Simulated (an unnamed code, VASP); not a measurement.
## One calculation of YN, two programs

```
Y N
1.0
     0.00000    2.64799    2.64799
     2.64799    0.00000    2.64799
     2.64799    2.64799    0.00000
Y N
1 1
Direct
  0.00000 0.00000 0.00000
  0.72168 0.72168 0.69821
```

Alike in both runs: task single point; functional r2SCAN; k mesh 10 × 10 × 10; occupations gaussian, width 0.05 eV; no spin polarisation.

|  | VASP | unnamed code |
| --- | --- | --- |
| version | VASP 6.6.1 | unnamed code |
| potentials or method | VASP PAW PBE potentials, release 64 (Y_sv, N), cutoff 520 eV | scalar-relativistic, plane waves, PAW |
| valence electrons in the cell | 16 | 16 |

|  | VASP | unnamed code | unnamed code less VASP |
| --- | --- | --- | --- |
| gap on the k mesh at the Fermi level (eV) | 2.21 | 2.20 | -0.010 |
| least direct gap on the mesh (eV) | 2.44 | 2.44 | -0.001 |
| pressure (GPa) | 2.0 | 1.9 | -0.04 |
| traceless stress, the component that is largest in VASP (GPa) | -4.89 | -4.83 | +0.062 |
| rms of the force components (eV/Å) | 0.964 | 0.964 | +0.0003 |

VASP's potentials were made for PBE, not for r2SCAN. Atom by atom the forces differ by 0.005 eV/Å (rms over components).

How long it took:

|  | VASP | unnamed code |
| --- | --- | --- |
| wall time | not given | 11 s |
| run on | 1 core | 1 thread |
| processor | AMD EPYC 7R43 (Zen 3) | not recorded |
| launch command | `mpirun -np 1 vasp_std > vasp.out` | `dft run input.yaml --threads 1 --pin off --max-ram 1228MiB --backend cpu --events-out ev --progress --plain --runs-dir out` |

Each run was timed once on a host shared with other jobs, which can slow it. A run may also have computed things that aren't shown. The unnamed code was a development build.
